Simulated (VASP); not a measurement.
A run of VASP 6.6.1 is set up as follows.

INCAR

```
SYSTEM = La
PREC     = Accurate       ! precision mode
ENCUT    = 520            ! plane-wave cutoff, eV
EDIFF    = 1E-6           ! SCF threshold, eV
ISMEAR   = -1             ! smearing method
SIGMA    = 0.08           ! smearing width, eV
LREAL    = .FALSE.        ! projectors in reciprocal space
LASPH    = .TRUE.         ! aspherical terms in the spheres
NELM     = 60             ! most SCF steps
ALGO     = Normal         ! electronic algorithm
ISIF     = 2              ! what is computed and relaxed
LWAVE    = .FALSE.        ! write WAVECAR
LCHARG   = .FALSE.        ! write CHGCAR
GGA      = PE             ! functional
NBANDS   = 30             ! bands
```

Contents of KPOINTS:

```
regular mesh
0
G
  9 9 3
  0 0 0
```

The input POSCAR:

```
La
1.0
    3.3065919184      0.0000000000      0.0000000000
   -1.6532959592      2.8635926013      0.0000000000
    0.0000000000      0.0000000000     10.6926305277
La
4
Direct
    0.0000000000      0.0000000000      0.0000000000
    0.0000000000      0.0000000000      0.5000000000
    0.3333333333      0.6666666667      0.2500000000
    0.6666666667      0.3333333333      0.7500000000
```

Potentials or basis: VASP PAW PBE potentials, release 64 (La).

Run with:

```sh
$ cat potpaw_PBE.64/La/POTCAR > POTCAR
$ mpirun -np 1 vasp_std > vasp.out
```

(1) Predict the pressure.

(2) What does it give for the band gap on the k mesh?

Results:

(1) 16.4 GPa.

(2) zero (bands 22 and 23 overlap by 1.50 eV).

Caveat: the cell stands under pressure; spin-orbit coupling is left out, which moves the levels of the heavy elements.

Cost: the PBE single point behind this (4 atoms in its input) took 57 s of wall time on one MPI rank of Intel Xeon 6975P-C (Granite Rapids). The host was shared with other jobs.
